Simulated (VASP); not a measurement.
## NbC: single point with RPBE+D3(BJ)

Crystal: NbC.

```xyz
2
Lattice="0.0000 2.1522 2.1522 2.1522 0.0000 2.1522 2.1522 2.1522 0.0000" Properties=species:S:1:pos:R:3 pbc="T T T"
Nb    0.0000    0.0000    0.0000
C     2.1522    2.1522    2.1522
```

```yaml
Program: VASP 6.6.1
Task: single point
Functional: RPBE
Dispersion: D3(BJ)
Potentials_or_basis: VASP PAW PBE potentials, release 64 (Nb_sv, C)
Cutoff: 600 eV
k_mesh: 10 × 10 × 10
Occupations: fermi-dirac, width 0.05 eV
Spin: no spin polarisation
Dipole_correction: no
Further_INCAR_settings: ALGO = Normal; EDIFF = 1e-06; NBANDS = 16
```

```yaml
Pressure: -1.0 GPa
Band_gap_on_the_k_mesh: zero (an odd number of electrons rules out a gap without spin polarisation)
Dispersion_energy_per_atom: -2.970 eV
```

Levels at points of the mesh, in eV from the Fermi level:
```
           k point  band 5  band 6  band 7  band 8  band 9  band 10  band 11  band 12  band 13  band 14
(0.00, 0.00, 0.00)  -14.02   -1.46   -1.46   -1.46   -0.25    -0.25    -0.25     0.50     0.50     9.04
(0.50, 0.00, 0.00)   -9.70   -8.20   -5.69   -5.69    2.62     2.62     4.29     6.15    10.34    10.34
(0.50, 0.50, 0.00)  -12.83   -4.77   -3.72   -1.24   -1.24     2.44     3.93     3.93     7.94    11.71
```

Run time: 8.7 s on 1 thread of Intel(R) Xeon(R) Platinum 8375C CPU @ 2.90GHz (Ice Lake), with other jobs on the host, peak memory 0.16 GiB.

Caveat: the PAW data sets were made with another functional, which shifts forces and pressure a little.
